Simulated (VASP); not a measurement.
Input of a VASP 6.6.1 run:

POSCAR

```
BN
1.0
    7.4650312844      0.0000000000      0.0000000000
   -3.7325156422      6.4649067324      0.0000000000
    0.0000000000      0.0000000000      6.4954828762
B N
17 17
Direct
    0.1122060349      0.2236321399      0.2497168462
    0.1692865588      0.0847552812      0.7493468494
    0.1118565892      0.5559219358      0.2496107850
    0.2286418693      0.4515420342      0.7498759917
    0.1114880492      0.8891524992      0.2495625390
    0.2157672678      0.7708077653      0.7499218968
    0.4460527523      0.2244231084      0.2496206404
    0.5779693830      0.0860622618      0.7499902962
    0.4457017707      0.5560697674      0.2493631145
    0.4453592537      0.8891663336      0.2499865516
    0.5565172461      0.7715234036      0.7507102081
    0.7792091278      0.2236105813      0.2498292869
    0.8870848767      0.1115753617      0.7499497005
    0.7780201949      0.5560536536      0.2492733578
    0.8833981643      0.4509837889      0.7494027446
    0.7784526123      0.8892260691      0.2495682332
    0.8732993602      0.7683025926      0.7495713512
    0.1125859855      0.2281400796      0.7495539533
    0.2227872565      0.1122191146      0.2497940596
    0.1085016663      0.5544788815      0.7497089589
    0.2227223648      0.4455027153      0.2496062093
    0.1083565015      0.8836687547      0.7496430927
    0.2227801490      0.7788859765      0.2496964675
    0.5561377819      0.1123251367      0.2500630094
    0.4436456386      0.5593892124      0.7510398915
    0.5560763360      0.4456177461      0.2490295541
    0.4373214517      0.8850693837      0.7505759932
    0.5562053477      0.7790409933      0.2498163655
    0.7796942672      0.2275554215      0.7497623020
    0.8895359452      0.1123386454      0.2498181668
    0.7739200094      0.5561025515      0.7478645471
    0.8894276185      0.4455483467      0.2494637624
    0.7779615320      0.8932976908      0.7503835748
    0.8894447182      0.7789845399      0.2489592020
```

File INCAR.step1:

```
ALGO     = Normal         # electronic algorithm
EDIFF    = 1E-5           # SCF threshold, eV
ENCUT    = 580            # plane-wave cutoff, eV
GGA      = PE             # functional
GGA_COMPAT= F            
ISMEAR   = -1             # smearing method
ISPIN    = 2              # spin polarisation
LASPH    = T              # aspherical terms in the spheres
LCHARG   = F              # write CHGCAR
LREAL    = Auto         
LWAVE    = T              # write WAVECAR
MAGMOM   = 0 0 0 0.01 0 0 0 0 0 0 0 0 0 0 0.01 0 0 0 0 0.04 0 0.01 0 0 0.33 0 0.01 0 0 0 0.26 0 0.01 0 # initial moments
NBANDS   = 95             # bands
NELECT   = 135.0        
NELM     = 200            # most SCF steps
NUPDOWN  = 1.0            # fixed moment
PREC     = Accurate       # precision mode
SIGMA    = 0.01           # smearing width, eV
```

File INCAR.step2:

```
ALGO     = Normal         # electronic algorithm
EDIFF    = 1E-6           # SCF threshold, eV
ENCUT    = 580            # plane-wave cutoff, eV
GGA_COMPAT= F            
ISIF     = 2              # what is computed and relaxed
ISMEAR   = -1             # smearing method
ISPIN    = 2              # spin polarisation
ISTART   = 1            
LASPH    = T              # aspherical terms in the spheres
LCHARG   = F              # write CHGCAR
LMIXTAU  = T            
LORBIT   = 11             # projections on sites
LREAL    = Auto         
LWAVE    = F              # write WAVECAR
MAGMOM   = 0 0 0 0.01 0 0 0 0 0 0 0 0 0 0 0.01 0 0 0 0 0.04 0 0.01 0 0 0.33 0 0.01 0 0 0 0.26 0 0.01 0 # initial moments
METAGGA  = R2SCAN         # meta-GGA
NBANDS   = 95             # bands
NELECT   = 135.0        
NELM     = 200            # most SCF steps
NUPDOWN  = 1.0            # fixed moment
PREC     = Accurate       # precision mode
SIGMA    = 0.01           # smearing width, eV
```

File KPOINTS:

```
Automatic mesh
0
Gamma
  1 1 1
  0.25 0.25 0.25
```

Potentials or basis: VASP PAW PBE potentials, release 64 (B, N).

Run with:

```bash
$ cat potpaw_PBE.64/B/POTCAR potpaw_PBE.64/N/POTCAR > POTCAR
$ cp INCAR.step1 INCAR
$ mpirun -np 1 vasp_std > vasp.out
$ cp INCAR.step2 INCAR
$ mpirun -np 1 vasp_std > vasp.out
```

Q: Estimate the largest force.

A: 0.498 eV/Å.

Forces in eV/Å, atoms in the order of the input:
```
B   -0.174  0.124 -0.002
B   -0.296 -0.286  0.008
B   -0.195  0.104 -0.002
B    0.180  0.084  0.010
B   -0.178  0.070 -0.006
B    0.161 -0.160  0.001
B   -0.173  0.158  0.001
B    0.446 -0.189  0.004
B   -0.152  0.100  0.006
B   -0.171  0.087 -0.005
B    0.324 -0.287 -0.002
B   -0.182  0.145 -0.002
B    0.268 -0.075  0.001
B   -0.201  0.092 -0.006
B    0.218  0.179 -0.020
B   -0.167  0.083 -0.002
B    0.072 -0.190 -0.017
N   -0.019 -0.186 -0.006
N    0.171 -0.093 -0.001
N   -0.307  0.011  0.003
N    0.172 -0.119  0.002
N   -0.079  0.386 -0.003
N    0.171 -0.088  0.004
N    0.179 -0.119 -0.002
N   -0.012  0.115 -0.007
N    0.186 -0.133  0.010
N   -0.225  0.444 -0.010
N    0.158 -0.085 -0.002
N   -0.466 -0.150  0.005
N    0.166 -0.104  0.000
N   -0.042  0.205  0.023
N    0.190 -0.132  0.003
N   -0.207  0.084 -0.003
N    0.182 -0.074  0.015
```

Caveat: the k points lie up to 0.49 Å⁻¹ apart; the cell carries a net charge on a neutralising background, which shifts energy and pressure; the PAW data sets were made with another functional, which shifts forces and pressure a little; the total moment is fixed, so each spin has its own Fermi level and the state may be an excited one.

Time and hardware: a run of the r2SCAN single point behind this (34 atoms in its input) took 21 min of wall time on one MPI rank of Intel Xeon 6975P-C (Granite Rapids). The host was shared, so the time is rough.
